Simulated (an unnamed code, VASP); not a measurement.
# FeS2 in VASP and in the unnamed code

```
Fe S
1.0
     5.32368    0.00000    0.00000
     0.00000    5.32368    0.00000
     0.00000    0.00000    5.32368
Fe S
4 8
Direct
  0.00000 0.50000 0.50000
  0.50000 0.50000 0.00000
  0.50000 0.00000 0.50000
  0.00000 0.00000 0.00000
  0.38169 0.11831 0.88169
  0.11831 0.88169 0.38169
  0.88169 0.38169 0.11831
  0.61831 0.61831 0.61831
  0.38169 0.38169 0.38169
  0.11831 0.61831 0.88169
  0.88169 0.11831 0.61831
  0.61831 0.88169 0.11831
```

Alike in both runs: functional PBEsol; k mesh 6 × 6 × 6; occupations gaussian, width 0.02 eV; no spin polarisation.

The unnamed code relaxed the structure, and its values are those at the end. VASP's run is a single point on that final structure, the one shown.

|  | VASP | unnamed code |
| --- | --- | --- |
| version | VASP 6.6.1 | unnamed code |
| potentials or method | VASP PAW PBE potentials, release 64 (Fe, S) | scalar-relativistic, plane waves, PAW |
| plane-wave cutoff (eV) | 600 | 420 |
| valence electrons in the cell | 80 | 112 |

```csv
,VASP,unnamed code,unnamed code less VASP
gap on the k mesh at the Fermi level (eV),0.27,0.25,-0.016
least direct gap on the mesh (eV),0.32,0.31,-0.017
pressure (GPa),0.5,0.0,-0.53
rms of the force components (eV/Å),0.029,0.000,-0.0292
```

VASP's potentials were made for PBE, not for PBEsol. VASP's potentials hold 80 valence electrons a cell and the unnamed code's 112, so a difference there can come from the potentials and not from the codes.

Run times:

|  | VASP | unnamed code |
| --- | --- | --- |
| wall time | not given | 37 s |
| run on | 1 core | 8 threads |
| processor | Intel Xeon 8259CL | Intel Xeon at 2.7 GHz |
| launch command | `mpirun -np 1 vasp_std > vasp.out` | `dft run input.yaml --threads 8 --pin off --max-ram 20480MiB --backend cpu --events-out ev --progress --plain --runs-dir out` |

Each run was timed once on a shared host, so it is rough. The unnamed code's time covers its whole relaxation, of 7 steps. The unnamed code was a development build.
